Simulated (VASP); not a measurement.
# Hg2SbI (P-6m2) in VASP: single point with PBE

Aim: the single point of Hg2SbI with PBE.

All numbers are computed with VASP 6.6.1; they aren't measurements. Logs are shortened: lines on timing, memory, paths and dates and some standing lists are left out, and cuts for length are marked.

### Step 1. The cell of the first run

The structure is hexagonal, space group P-6m2 (No. 187). The conventional cell has a = 4.239 Å, b = 4.239 Å, c = 7.934 Å, α = 90.00°, β = 90.00°, γ = 120.00°. Within 4.0 Å of Hg (site symmetry 3m) lie 3 Sb at 3.04 Å and 3 I at 3.26 Å and 1 Hg at 3.61 Å. Sb (site symmetry -6m2) has 6 Hg at 3.04 Å within 4.0 Å. I (site symmetry -6m2) has 6 Hg at 3.26 Å and 6 I at 4.24 Å within 4.3 Å.

The cell was generated, and may not be a known phase.

### Step 2. Single point, PBE

INCAR reads:

```
SYSTEM = Hg2SbI
ALGO = Normal
EDIFF = 1E-6
ENCUT = 500
GGA = PE
GGA_COMPAT = .False.
ISIF = 2
ISMEAR = 0
LASPH = .True.
LCHARG = .False.
LREAL = .False.
LWAVE = .False.
NBANDS = 26
NELM = 120
PREC = Accurate
SIGMA = 0.15
```

KPOINTS reads:

```
k-points
0
Gamma
  4 4 2
  0 0 0
```

POSCAR reads:

```
Hg2SbI
1.0
    4.2387721555     -0.0000000026      0.0000000000
   -2.1193860755      3.6708843688      0.0000000000
    0.0000000000      0.0000000000      7.9339169171
Hg Sb I
2 1 1
Direct
    0.0000000000      0.0000000000      0.2276921033
    0.0000000000      0.0000000000      0.7723078967
    0.6666666667      0.3333333333      0.0000000000
    0.3333333333      0.6666666667      0.5000000000
```

Potentials or basis: VASP PAW PBE potentials, release 64 (Hg, Sb, I).

On the command line:

```
$ cat potpaw_PBE.64/Hg/POTCAR potpaw_PBE.64/Sb/POTCAR potpaw_PBE.64/I/POTCAR > POTCAR
$ mpirun -np 1 vasp_std > vasp.out
```

OUTCAR:

```text
SYSTEM = Hg2SbI
   EDIFF = 1E-6
   ENCUT = 500
   GGA = PE
   ISIF = 2
   ISMEAR = 0
   LASPH = .True.
   LREAL = .False.
   NELM = 120
   PREC = Accurate

 ion  position               nearest neighbor table
   1  0.000  0.000  0.228-   3 3.04   3 3.04   3 3.04   4 3.26   4 3.26   4 3.26   2 3.61
   2  0.000  0.000  0.772-   3 3.04   3 3.04   3 3.04   4 3.26   4 3.26   4 3.26   1 3.61
   3  0.667  0.333  0.000-   1 3.04   2 3.04   1 3.04   2 3.04   1 3.04   2 3.04
   4  0.333  0.667  0.500-   1 3.26   2 3.26   1 3.26   2 3.26   1 3.26   2 3.26

  LATTYP: Found a hexagonal cell.
 ALAT       =     4.2387721555
 C/A-ratio  =     1.8717488523

  Lattice vectors:

 A1 = (   4.2387721555,  -0.0000000026,   0.0000000000)
 A2 = (  -2.1193860755,   3.6708843688,   0.0000000000)
 A3 = (   0.0000000000,   0.0000000000,   7.9339169171)

Analysis of symmetry for initial positions (statically):
=====================================================================
 Subroutine PRICEL returns:
 Original cell was already a primitive cell.

 Routine SETGRP: Setting up the symmetry group for a
 hexagonal supercell.

 Subroutine GETGRP returns: Found 12 space group operations
 (whereof 12 operations were pure point group operations)
 out of a pool of 24 trial point group operations.

The static configuration has the point symmetry D_3h.

Analysis of symmetry for dynamics (positions and initial velocities):
=====================================================================
 Subroutine PRICEL returns:
 Original cell was already a primitive cell.

 Routine SETGRP: Setting up the symmetry group for a
 hexagonal supercell.

 Subroutine GETGRP returns: Found 12 space group operations
 (whereof 12 operations were pure point group operations)
 out of a pool of 24 trial point group operations.

The dynamic configuration has the point symmetry D_3h.

 Subroutine INISYM returns: Found 12 space group operations
 (whereof 12 operations are pure point group operations),
 and found     1 'primitive' translations

----------------------------------------------------------------------------------------

                                     Primitive cell

  volume of cell :     123.4521

  direct lattice vectors                    reciprocal lattice vectors
     4.238772156 -0.000000003  0.000000000     0.235917375  0.136206960  0.000000000
    -2.119386076  3.670884369  0.000000000     0.000000000  0.272413920  0.000000000
     0.000000000  0.000000000  7.933916917     0.000000000  0.000000000  0.126041148

  length of vectors
     4.238772156  4.238772155  7.933916917     0.272413920  0.272413920  0.126041148

  position of ions in fractional coordinates (direct lattice)
     0.000000000  0.000000000  0.227692103
     0.000000000  0.000000000  0.772307897
     0.666666667  0.333333333  0.000000000
     0.333333333  0.666666667  0.500000000

  ion indices of the primitive-cell ions
   primitive index   ion index
                 1           1
                 2           2
                 3           3
                 4           4

----------------------------------------------------------------------------------------

 KPOINTS: k-points

Automatic generation of k-mesh.
 Grid dimensions read from file:
 generate k-points for:    4    4    2

 Generating k-lattice:

  Cartesian coordinates                     Fractional coordinates (reciprocal lattice)
     0.058979344  0.034051740  0.000000000     0.250000000  0.000000000  0.000000000
     0.000000000  0.068103480  0.000000000     0.000000000  0.250000000  0.000000000
     0.000000000  0.000000000  0.063020574     0.000000000  0.000000000  0.500000000

  Length of vectors
     0.068103480  0.068103480  0.063020574

  Shift w.r.t. Gamma in fractional coordinates (k-lattice)
     0.000000000  0.000000000  0.000000000

 Subroutine IBZKPT returns following result:
 ===========================================

 Found      8 irreducible k-points:

 Following reciprocal coordinates:
            Coordinates               Weight
  0.000000  0.000000  0.000000      1.000000
  0.250000  0.000000  0.000000      6.000000
  0.500000  0.000000  0.000000      3.000000
  0.250000  0.250000  0.000000      6.000000
  0.000000  0.000000  0.500000      1.000000
  0.250000  0.000000  0.500000      6.000000
  0.500000  0.000000  0.500000      3.000000
  0.250000  0.250000  0.500000      6.000000
   k-points           NKPTS =      8   k-points in BZ     NKDIM =      8   number of bands    NBANDS=     26
   number of dos      NEDOS =    301   number of ions     NIONS =      4
   total plane-waves  NPLWV =  61440
   dimension x,y,z NGX =    32 NGY =   32 NGZ =   60
   dimension x,y,z NGXF=    64 NGYF=   64 NGZF=  120
   ions per type =               2   1   1
   NGX,Y,Z   is equivalent  to a cutoff of  12.55, 12.55, 12.57 a.u.
   NGXF,Y,Z  is equivalent  to a cutoff of  25.10, 25.10, 25.14 a.u.
 SYSTEM =  Hg2SbI
   PREC   = accura    normal or accurate (medium, high low for compatibility)
   ISTART =      0    job   : 0-new  1-cont  2-samecut
   ICHARG =      2    charge: 1-file 2-atom 10-const
   ISPIN  =      1    spin polarized calculation?
   LNONCOLLINEAR =      F non collinear calculations
   LSORBIT =      F    spin-orbit coupling
   LASPH  =      T    aspherical Exc in radial PAW
   ENCUT  =  500.0 eV  36.75 Ry    6.06 a.u.   7.73  7.73 14.47*2*pi/ulx,y,z
   NELM   =    120;   NELMIN=  2; NELMDL= -5     # of ELM steps
   EDIFF  = 0.1E-05   stopping-criterion for ELM
   LREAL  =      F    real-space projection
   EDIFFG = 0.1E-04   stopping-criterion for IOM
   NSW    =      0    number of steps for IOM
   IBRION =     -1    ionic relax: 0-MD 1-quasi-New 2-CG
   NFREE  =      0    steps in history (QN), initial steepest desc. (CG)
   ISIF   =      2    stress and relaxation
   ISYM   =      2    0-nonsym 1-usesym 2-fastsym
   POTIM  = 0.5000    time-step for ionic-motion
   TEBEG  =    0.0;   TEEND  =   0.0 temperature during run
   PSTRESS=    0.0 pullay stress
   NELECT =      36.0000    total number of electrons
   NUPDOWN=      -1.0000    fix difference up-down
   EMIN   =  10.00;   EMAX   =-10.00  energy-range for DOS
   EFERMI =   0.00;   METHOD = LEGACY
   ISMEAR =     0;   SIGMA  =   0.15  broadening in eV -4-tet -1-fermi 0-gaus
   EFERMI_NEDOS =   21; number of points for ismear=-14 and -15
   IALGO  =     38    algorithm
   IMIX   =      4    mixing-type and parameters
     AMIX     =   0.40;   BMIX     =  1.00
     AMIX_MAG =   1.60;   BMIX_MAG =  1.00
  volume/ion in A,a.u.               =      30.86       208.27
  Fermi-wavevector in a.u.,A,eV,Ry     =   1.085616  2.051517 16.035307  1.178562
  Thomas-Fermi vector in A             =   2.221734
   LORBIT       =      0    0 simple, 1 ext, 2 COOP (PROOUT), +10 PAW based schemes
   GGA     = PE    functional components
   LHFCALC =     F    Hartree Fock is set to
   AEXX    =    0.0000 exact exchange contribution
   IVDW    =     0    specifies the selected vdW correction
   LEPSILON=     F    determine dielectric tensor
   LRPA    =     F    only Hartree local field effects (RPA)
 non-spin polarized calculation
 Gauss-broadening in eV      SIGMA  =   0.15
  energy-cutoff  :      500.00
  volume of cell :      123.45
 maximum number of plane-waves:      3155
 NGX is ok and might be reduce to    32
   NGX = 15   NGY = 15   NGZ = 29

 number of electron      36.0000004 magnetization

 Free energy of the ion-electron system (eV)
  ---------------------------------------------------
  ext. energy  EPLUGINS =         0.00000000
  ---------------------------------------------------
  free energy    TOTEN  =        -5.84281964 eV

  energy without entropy =       -5.81547310  energy(sigma->0) =       -5.82914637

 E-fermi :   4.0474     XC(G=0):  -9.4439

 val. band max:        3.9334052579   @ k =   0.5000   0.0000   0.0000
 cond. band min:       4.0500164658   @ k =   0.2500   0.0000   0.5000
 fundamental gap:      0.1166112079
 Fermi energy:         4.0474301877

 k-point     1 :       0.0000    0.0000    0.0000
  band No.  band energies     occupation
      1      -9.4086      2.00000
      2      -6.3633      2.00000
      3      -3.0977      2.00000
      4      -3.0977      2.00000
      5      -3.0869      2.00000
      6      -3.0429      2.00000
[... 18 lines left out ...]
     25      10.0163      0.00000
     26      10.1559      0.00000

 k-point     2 :       0.2500    0.0000    0.0000
  band No.  band energies     occupation
      1      -9.2059      2.00000
      2      -6.0419      2.00000
      3      -3.0894      2.00000
      4      -3.0559      2.00000
      5      -3.0386      2.00000
      6      -2.9191      2.00000
[... 18 lines left out ...]
     25      10.0978      0.00000
     26      10.6987      0.00000

 k-point     3 :       0.5000    0.0000    0.0000
  band No.  band energies     occupation
      1      -8.9870      2.00000
      2      -5.5857      2.00000
      3      -3.2822      2.00000
      4      -3.1940      2.00000
      5      -3.1228      2.00000
      6      -2.9785      2.00000
[... 18 lines left out ...]
     25       9.8834      0.00000
     26      11.6808      0.00000

 k-point     4 :       0.2500    0.2500    0.0000
  band No.  band energies     occupation
      1      -8.9890      2.00000
      2      -5.6108      2.00000
      3      -3.2140      2.00000
      4      -3.0606      2.00000
      5      -3.0303      2.00000
      6      -2.8985      2.00000
[... 18 lines left out ...]
     25      10.6290      0.00000
     26      10.6726      0.00000

 k-point     5 :       0.0000    0.0000    0.5000
  band No.  band energies     occupation
      1      -9.3915      2.00000
      2      -6.4803      2.00000
      3      -3.0258      2.00000
      4      -3.0258      2.00000
      5      -2.9958      2.00000
      6      -2.9248      2.00000
[... 18 lines left out ...]
     25       9.4022      0.00000
     26       9.4022      0.00000

 k-point     6 :       0.2500    0.0000    0.5000
  band No.  band energies     occupation
      1      -9.1984      2.00000
      2      -6.0744      2.00000
      3      -3.1252      2.00000
      4      -3.0234      2.00000
      5      -3.0108      2.00000
      6      -2.9311      2.00000
[... 18 lines left out ...]
     25       9.5772      0.00000
     26      10.0935      0.00000

 k-point     7 :       0.5000    0.0000    0.5000
  band No.  band energies     occupation
      1      -8.9858      2.00000
      2      -5.5964      2.00000
      3      -3.0476      2.00000
      4      -3.0269      2.00000
      5      -2.9912      2.00000
      6      -2.9456      2.00000
[... 18 lines left out ...]
     25       9.5898      0.00000
     26      10.3084      0.00000

 k-point     8 :       0.2500    0.2500    0.5000
  band No.  band energies     occupation
      1      -8.9879      2.00000
      2      -5.6040      2.00000
      3      -3.1708      2.00000
      4      -3.0308      2.00000
      5      -2.9989      2.00000
      6      -2.8626      2.00000
[... 18 lines left out ...]
     25      10.7361      0.00000
     26      11.3555      0.00000

------------------------ aborting loop because EDIFF is reached ----------------------------------------

  FORCE on cell =-STRESS in cart. coord.  units (eV):
  Direction    XX          YY          ZZ          XY          YZ          ZX
  --------------------------------------------------------------------------------------
  -------------------------------------------------------------------------------------
  Total       -0.1277393     -0.1277393      0.2451860      0.0000000      0.0000000     -0.0000000
  in kB       -1.6578175     -1.6578175      3.1820562      0.0000000      0.0000000     -0.0000000
  external PRESSURE =      -0.0445263 kB  Pullay stress =       0.0000000 kB

 VOLUME and BASIS-vectors are now :
 -----------------------------------------------------------------------------
  energy-cutoff  :      500.00
  volume of cell :      123.45
      direct lattice vectors                 reciprocal lattice vectors
     4.238772156 -0.000000003  0.000000000     0.235917375  0.136206960  0.000000000
    -2.119386076  3.670884369  0.000000000     0.000000000  0.272413920  0.000000000
     0.000000000  0.000000000  7.933916917     0.000000000  0.000000000  0.126041148

 POSITION                                       TOTAL-FORCE (eV/Angst)
 -----------------------------------------------------------------------------------
      0.00000      0.00000      1.80649         0.000000      0.000000      0.024963
      0.00000      0.00000      6.12743         0.000000      0.000000     -0.024963
      2.11939      1.22363      0.00000         0.000000     -0.000000      0.000000
      0.00000      2.44726      3.96696        -0.000000     -0.000000      0.000000
 -----------------------------------------------------------------------------------
    total drift:                                0.000000     -0.000000      0.000000

  FREE ENERGIE OF THE ION-ELECTRON SYSTEM (eV)
  ---------------------------------------------------
  free  energy   TOTEN  =        -5.8428196417 eV

  energy  without entropy=       -5.8154731041  energy(sigma->0) =       -5.82914637
```

It took 22 s on 1 thread of Intel Xeon 8481C, shared host; peak memory 0.25 GiB.

Results:

```yaml
Free_energy: -5.8428 eV
Pressure: 0.0 GPa
Largest_force: 0.025 eV/Å
Band_gap_on_the_k_mesh: zero (bands 18 and 19 overlap by 1.68 eV)
```

Forces on the atoms (eV/Å):
```
Hg   0.000  0.000  0.025
Hg   0.000  0.000 -0.025
Sb   0.000  0.000  0.000
I    0.000  0.000  0.000
```

Levels at points of the mesh, in eV from the Fermi level:
```tsv
k point	band 14	band 15	band 16	band 17	band 18	band 19	band 20	band 21
(0.00, 0.00, 0.00)	-2.06	-1.87	-1.79	-1.79	0.80	0.80	2.79	3.82
(0.50, 0.00, 0.00)	-4.22	-3.79	-3.25	-2.56	-0.11	0.19	1.17	2.43
(0.00, 0.00, 0.50)	-4.80	-1.74	-1.74	0.71	0.76	0.76	1.77	4.21
(0.50, 0.00, 0.50)	-5.22	-2.43	-2.34	-1.55	-1.29	-0.57	-0.34	3.76
```

Caveat: the k points lie up to 0.43 Å⁻¹ apart, too coarse for converged energies and pressures of a metal; spin-orbit coupling is left out, which moves the levels of the heavy elements.

The gap in the log of VASP goes by the Fermi energy; the results here count the filled bands.